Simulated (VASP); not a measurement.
# ZrO2 (d.b) (Fm-3m) in VASP: a series of runs

ZrO2 (d.b) is run at these levels: PBE+D3(BJ); tasks: single point.

Everything below comes from runs of VASP 6.6.1. Logs are shortened: lines on timing, memory, paths and dates and some standing lists are left out, and cuts for length are marked.

## Step 1: The cell of the first run

Symmetry: Fm-3m, No. 225, cubic system. The conventional cell has a = 5.088 Å, b = 5.088 Å, c = 5.088 Å, α = 90.00°, β = 90.00°, γ = 90.00°. Zr (site symmetry m-3m) has 8 O at 2.20 Å within 2.9 Å. Within 2.9 Å of O (site symmetry -43m) lie 4 Zr at 2.20 Å and 6 O at 2.54 Å.

## Step 2: Single point, PBE+D3(BJ)

The input, INCAR:

```
SYSTEM = ZrO2
  ALGO = Normal
  EDIFF = 1E-6
  ENCUT = 600
  GGA = PE
  GGA_COMPAT = .False.
  ISIF = 2
  ISMEAR = 0
  IVDW = 12
  LASPH = .True.
  LCHARG = .False.
  LREAL = .False.
  LWAVE = .False.
  NBANDS = 19
  NELM = 120
  PREC = Accurate
  SIGMA = 0.02
```

The input, KPOINTS:

```
k-points
0
Gamma
  8 8 8
  0 0 0
```

The input, POSCAR:

```
ZrO2
1.0
    0.0000000000      2.5437752409      2.5437752409
    2.5437752409      0.0000000000      2.5437752409
    2.5437752409      2.5437752409      0.0000000000
Zr O
1 2
Direct
    0.0000000000      0.0000000000      0.0000000000
    0.2500000000      0.2500000000      0.2500000000
    0.7500000000      0.7500000000      0.7500000000
```

Potentials or basis: VASP PAW PBE potentials, release 64 (Zr_sv, O).

Command:

```
$ cat potpaw_PBE.64/Zr_sv/POTCAR potpaw_PBE.64/O/POTCAR > POTCAR
$ mpirun -np 1 vasp_std > vasp.out
```

OUTCAR:

```text
SYSTEM = ZrO2
   EDIFF = 1E-6
   ENCUT = 600
   GGA = PE
   ISIF = 2
   ISMEAR = 0
   IVDW = 12
   LASPH = .True.
   LREAL = .False.
   NELM = 120
   PREC = Accurate
 IVDW          = 12

 ion  position               nearest neighbor table
   1  0.000  0.000  0.000-   3 2.20   3 2.20   3 2.20   2 2.20   2 2.20   2 2.20   3 2.20   2 2.20

   2  0.250  0.250  0.250-   1 2.20   1 2.20   1 2.20   1 2.20
   3  0.750  0.750  0.750-   1 2.20   1 2.20   1 2.20   1 2.20

  LATTYP: Found a face centered cubic cell.
 ALAT       =     5.0875504818

  Lattice vectors:

 A1 = (   0.0000000000,   2.5437752409,   2.5437752409)
 A2 = (   2.5437752409,   0.0000000000,   2.5437752409)
 A3 = (   2.5437752409,   2.5437752409,   0.0000000000)

Analysis of symmetry for initial positions (statically):
=====================================================================
 Subroutine PRICEL returns:
 Original cell was already a primitive cell.

 Routine SETGRP: Setting up the symmetry group for a
 face centered cubic supercell.

 Subroutine GETGRP returns: Found 48 space group operations
 (whereof 48 operations were pure point group operations)
 out of a pool of 48 trial point group operations.

The static configuration has the point symmetry O_h .

Analysis of symmetry for dynamics (positions and initial velocities):
=====================================================================
 Subroutine PRICEL returns:
 Original cell was already a primitive cell.

 Routine SETGRP: Setting up the symmetry group for a
 face centered cubic supercell.

 Subroutine GETGRP returns: Found 48 space group operations
 (whereof 48 operations were pure point group operations)
 out of a pool of 48 trial point group operations.

The dynamic configuration has the point symmetry O_h .

 Subroutine INISYM returns: Found 48 space group operations
 (whereof 48 operations are pure point group operations),
 and found     1 'primitive' translations

----------------------------------------------------------------------------------------

                                     Primitive cell

  volume of cell :      32.9205

  direct lattice vectors                    reciprocal lattice vectors
     0.000000000  2.543775241  2.543775241    -0.196558246  0.196558246  0.196558246
     2.543775241  0.000000000  2.543775241     0.196558246 -0.196558246  0.196558246
     2.543775241  2.543775241  0.000000000     0.196558246  0.196558246 -0.196558246

  length of vectors
     3.597441445  3.597441445  3.597441445     0.340448869  0.340448869  0.340448869

[... 84 lines left out ...]
   EDIFFG = 0.1E-04   stopping-criterion for IOM
   NSW    =      0    number of steps for IOM
   IBRION =     -1    ionic relax: 0-MD 1-quasi-New 2-CG
   NFREE  =      0    steps in history (QN), initial steepest desc. (CG)
   ISIF   =      2    stress and relaxation
   ISYM   =      2    0-nonsym 1-usesym 2-fastsym
   POTIM  = 0.5000    time-step for ionic-motion
   TEBEG  =    0.0;   TEEND  =   0.0 temperature during run
   PSTRESS=    0.0 pullay stress
   NELECT =      24.0000    total number of electrons
   NUPDOWN=      -1.0000    fix difference up-down
   EMIN   =  10.00;   EMAX   =-10.00  energy-range for DOS
   EFERMI =   0.00;   METHOD = LEGACY
   ISMEAR =     0;   SIGMA  =   0.02  broadening in eV -4-tet -1-fermi 0-gaus
   EFERMI_NEDOS =   21; number of points for ismear=-14 and -15
   IALGO  =     38    algorithm
   IMIX   =      4    mixing-type and parameters
     AMIX     =   0.40;   BMIX     =  1.00
     AMIX_MAG =   1.60;   BMIX_MAG =  1.00
  volume/ion in A,a.u.               =      10.97        74.05
  Fermi-wavevector in a.u.,A,eV,Ry     =   1.473409  2.784338 29.537332  2.170933
  Thomas-Fermi vector in A             =   2.588305
   LORBIT       =      0    0 simple, 1 ext, 2 COOP (PROOUT), +10 PAW based schemes
   GGA     = PE    functional components
   LHFCALC =     F    Hartree Fock is set to
   AEXX    =    0.0000 exact exchange contribution
   IVDW    =    12    specifies the selected vdW correction
   LEPSILON=     F    determine dielectric tensor
   LRPA    =     F    only Hartree local field effects (RPA)
 non-spin polarized calculation
 Gauss-broadening in eV      SIGMA  =   0.02
  energy-cutoff  :      600.00
  volume of cell :       32.92
 maximum number of plane-waves:      1121
 NGX is ok and might be reduce to    30
   NGX = 15   NGY = 15   NGZ = 15

 number of electron      23.9999995 magnetization

 Free energy of the ion-electron system (eV)
  ---------------------------------------------------
  ext. energy  EPLUGINS =         0.00000000
  ---------------------------------------------------
  free energy    TOTEN  =       -28.56450815 eV

  energy without entropy =      -28.56450815  energy(sigma->0) =      -28.56450815

 E-fermi :   7.4495     XC(G=0): -11.7903

 val. band max:        7.2378692917   @ k =   0.5000   0.5000   0.0000
 cond. band min:      10.5959661612   @ k =   0.0000   0.0000   0.0000
 fundamental gap:      3.3580968696
 Fermi energy:         7.4495268457

 k-point     1 :       0.0000    0.0000    0.0000
  band No.  band energies     occupation
      1     -40.8429      2.00000
      2     -18.6634      2.00000
      3     -18.6634      2.00000
      4     -18.6634      2.00000
      5     -10.9648      2.00000
      6      -8.4027      2.00000
[... 505 lines left out ...]
      6      -8.9888      2.00000
[... 11 lines left out ...]
     18      17.9174      0.00000
     19      21.8424      0.00000

 [... further k-points ...]

------------------------ aborting loop because EDIFF is reached ----------------------------------------

 Edisp (eV)   -0.80223

 E8    (eV) :    -0.3429

  FORCE on cell =-STRESS in cart. coord.  units (eV):
  Direction    XX          YY          ZZ          XY          YZ          ZX
  --------------------------------------------------------------------------------------
  -------------------------------------------------------------------------------------
  Total       0.01823     0.01823     0.01823    -0.00000     0.00000     0.00000
  in kB       0.88709     0.88709     0.88709    -0.00000     0.00000     0.00000
  external pressure =        0.89 kB  Pullay stress =        0.00 kB

 VOLUME and BASIS-vectors are now :
 -----------------------------------------------------------------------------
  energy-cutoff  :      600.00
  volume of cell :       32.92
      direct lattice vectors                 reciprocal lattice vectors
     0.000000000  2.543775241  2.543775241    -0.196558246  0.196558246  0.196558246
     2.543775241  0.000000000  2.543775241     0.196558246 -0.196558246  0.196558246
     2.543775241  2.543775241  0.000000000     0.196558246  0.196558246 -0.196558246

 POSITION                                       TOTAL-FORCE (eV/Angst)
 -----------------------------------------------------------------------------------
      0.00000      0.00000      0.00000        -0.000000     -0.000000     -0.000000
      1.27189      1.27189      1.27189        -0.000000     -0.000000      0.000000
      3.81566      3.81566      3.81566         0.000000      0.000000     -0.000000
 -----------------------------------------------------------------------------------
    total drift:                                0.000000     -0.000000      0.000000

  FREE ENERGIE OF THE ION-ELECTRON SYSTEM (eV)
  ---------------------------------------------------
  free  energy   TOTEN  =       -29.3667387148 eV

  energy  without entropy=      -29.3667387148  energy(sigma->0) =      -29.36673871
```

OSZICAR:

```text
N       E                     dE             d eps       ncg     rms          rms(c)
DAV:   1     0.194797603347E+03    0.19480E+03   -0.15574E+04  1110   0.145E+03
DAV:   2    -0.243486958683E+02   -0.21915E+03   -0.21208E+03  1297   0.361E+02
DAV:   3    -0.345986571243E+02   -0.10250E+02   -0.10186E+02  1550   0.743E+01
DAV:   4    -0.348959707839E+02   -0.29731E+00   -0.29665E+00  1509   0.958E+00
DAV:   5    -0.349002257147E+02   -0.42549E-02   -0.42544E-02  1350   0.110E+00    0.243E+01
DAV:   6    -0.286586840864E+02    0.62415E+01   -0.23123E+01  1191   0.396E+01    0.840E+00
DAV:   7    -0.285957604317E+02    0.62924E-01   -0.97671E-01  1325   0.773E+00    0.680E+00
DAV:   8    -0.285843180342E+02    0.11442E-01   -0.37226E-01  1207   0.571E+00    0.304E+00
DAV:   9    -0.285634674523E+02    0.20851E-01   -0.58773E-02  1205   0.218E+00    0.328E-01
DAV:  10    -0.285647181451E+02   -0.12507E-02   -0.66018E-03  1291   0.762E-01    0.366E-01
DAV:  11    -0.285644804959E+02    0.23765E-03   -0.89870E-04  1204   0.304E-01    0.457E-02
DAV:  12    -0.285645186527E+02   -0.38157E-04   -0.89031E-05  1226   0.732E-02    0.621E-02
DAV:  13    -0.285645073560E+02    0.11297E-04   -0.42456E-05  1319   0.523E-02    0.718E-03
DAV:  14    -0.285645085434E+02   -0.11874E-05   -0.43520E-06  1256   0.211E-02    0.128E-02
DAV:  15    -0.285645081473E+02    0.39610E-06   -0.10679E-06   963   0.959E-03
   1 F= -.29366739E+02 E0= -.29366739E+02  d E =-.151529E-52
```

Wall time 21 s (1 thread of Intel Xeon Platinum 8375C at 2.90GHz (Ice Lake), shared host); peak memory 0.19 GiB.

Results:

```yaml
Free_energy: -29.3667 eV
Pressure: 0.1 GPa
Band_gap_on_the_k_mesh: 3.36 eV, indirect (least direct gap 3.80 eV)
Dispersion_energy_per_atom: -0.267 eV
```

A k mesh can miss the band edges. As with any semilocal functional, this PBE gap is likely too small.

(Part 1 of 2 ends here.)
